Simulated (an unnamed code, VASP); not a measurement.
## Pb3O2 in VASP and in the unnamed code

```
Pb O
1.0
     3.56344    0.00000    0.00000
    -1.78172    3.08603    0.00000
     0.00000    0.00000    9.47437
Pb O
3 2
Direct
  0.00000 0.00000 0.00000
  0.33333 0.66667 0.66201
  0.66667 0.33333 0.33799
  0.33333 0.66667 0.17789
  0.66667 0.33333 0.82211
```

Alike in both runs: functional PBE; k mesh 6 × 6 × 4; occupations gaussian, width 0.1 eV; no spin polarisation.

The unnamed code relaxed the structure, and its values are those at the end. VASP's run is a single point on that final structure, the one shown.

|  | VASP | unnamed code |
| --- | --- | --- |
| version | VASP 6.6.1 | unnamed code |
| potentials or method | VASP PAW PBE potentials, release 64 (Pb_d, O) | scalar-relativistic, plane waves, PAW |
| plane-wave cutoff (eV) | 520 | 420 |
| valence electrons in the cell | 54 | 54 |

|  | VASP | unnamed code | unnamed code less VASP |
| --- | --- | --- | --- |
| gap on the k mesh at the Fermi level (eV) | none | none | - |
| pressure (GPa) | 0.0 | 0.1 | +0.04 |
| rms of the force components (eV/Å) | 0.007 | 0.011 | +0.0041 |

A gap of «none» marks a metal or a gap that the smearing closes.

Spin-orbit coupling is off throughout.

How long it took:

- unnamed code: 112 s of wall time on 1 thread of an Intel Xeon Platinum 8488C (Sapphire Rapids), started by `dft run input.yaml --threads 1 --pin off --max-ram 2560MiB --backend cpu --events-out ev --progress --plain --runs-dir out`.

Each run was timed once on a shared host, so it is rough. The unnamed code's time covers its whole relaxation, of 23 steps. The unnamed code was a development build.
